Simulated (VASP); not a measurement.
## CdTe: single point with PBEsol

CdTe:

```
Cd Te
1.0
     0.00000    3.17978    3.17978
     3.24467   -0.06489    3.24467
     3.24467    3.24467   -0.06489
Cd Te
1 1
Direct
  0.00000 0.00000 0.00000
  0.75000 0.75000 0.75000
```

This cell differs from its parent crystal: strain -0.0400 x Voigt [0, 0, 0, 1, 0, 0].

```
Program             : VASP 6.6.1
Task                : single point
Functional          : PBEsol
Potentials or basis : VASP PAW PBE potentials, release 64 (Cd, Te)
Cutoff              : 500 eV
k mesh              : 8 × 8 × 8
Occupations         : gaussian, width 0.05 eV
Spin                : no spin polarisation
```

```json
{
 "Pressure": "0.3 GPa",
 "Largest force": "0.237 eV/Å",
 "Band gap on the k mesh": "0.59 eV"
}
```

Forces on the atoms (eV/Å):
```
Cd   0.237  0.000  0.000
Te  -0.237  0.000  0.000
```

Stress tensor (GPa, compression positive):
```
0.26 0.00 0.00
0.00 0.28 1.52
0.00 1.52 0.28
```

Levels at points of the mesh, in eV from the valence-band top:
```
           k point  band 6  band 7  band 8  band 9  band 10  band 11  band 12  band 13
(0.00, 0.00, 0.00)   -8.05   -0.12   -0.09    0.00     0.59     4.27     4.50     4.70
(0.50, 0.00, 0.00)   -7.68   -4.54   -0.91   -0.91     1.57     4.90     5.12     6.85
(0.00, 0.50, 0.00)   -7.73   -4.50   -0.79   -0.76     1.76     5.02     5.25     6.87
(0.50, 0.50, 0.00)   -7.57   -4.40   -1.94   -1.94     2.43     2.53     8.43     8.95
(0.00, 0.50, 0.50)   -7.57   -4.40   -2.08   -1.79     2.29     2.68     8.64     8.97
```

Run time: 100 s on 1 thread of AMD EPYC 9R45 (Zen 5) (shared host), peak memory 0.23 GiB.

Caveat: the cell differs from its parent crystal (strain -0.0400 x Voigt [0, 0, 0, 1, 0, 0]); the PAW data sets were made with another functional, which shifts forces and pressure a little; spin-orbit coupling is left out, which moves the levels of the heavy elements.
